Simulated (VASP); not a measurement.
Write the native input for VASP 6.6.1 that does the following.

| Quantity | Value |
| --- | --- |
| Task | single point |
| Functional | PBE |
| Potentials or basis | VASP PAW PBE potentials, release 64 (Nb_sv) |
| Cutoff | 520 eV |
| k mesh | 13 × 13 × 1 |
| Occupations | fermi-dirac, width 0.08 eV |
| Spin | no spin polarisation |
| Dipole correction | no |
| Further INCAR settings | ALGO = Normal; EDIFF = 1e-06; NBANDS = 26 |

The structure of Nb lies in POSCAR:

```
Nb
1.0
    2.8679417328      0.0000000000      0.0000000000
   -0.9559805776      2.7039213964      0.0000000000
    0.0000000000      0.0000000000     20.6833000000
Nb
3
Direct
    0.0000000000      0.0000000000      0.3900268676
    0.5000000000      0.5000000000      0.5000000111
    0.0000000000      0.0000000000      0.6099731213
```

The input as run:

INCAR

```
PREC = Accurate ; ENCUT = 520
EDIFF = 1E-6 ; ISMEAR = -1
SIGMA = 0.08 ; LREAL = False
LASPH = True ; NELM = 100
ALGO = Normal ; ISIF = 2
LWAVE = False ; LCHARG = False
GGA = PE ; NBANDS = 26
```

KPOINTS

```
Automatic mesh
0
Gamma
  13 13 1
```

Potentials or basis: VASP PAW PBE potentials, release 64 (Nb_sv).

Launch:

```sh
$ cat potpaw_PBE.64/Nb_sv/POTCAR > POTCAR
$ mpirun -np 1 vasp_std > vasp.out
```

It gave:

```yaml
Largest_force: 0.016 eV/Å
Band_gap_on_the_k_mesh: zero (an odd number of electrons rules out a gap without spin polarisation)
```

Caveat: there is no dipole correction, which matters where the two faces differ.

It took 3.2 min on 1 thread of Intel(R) Xeon(R) 6975P-C (Granite Rapids), with other jobs on the host, peak memory 0.37 GiB.
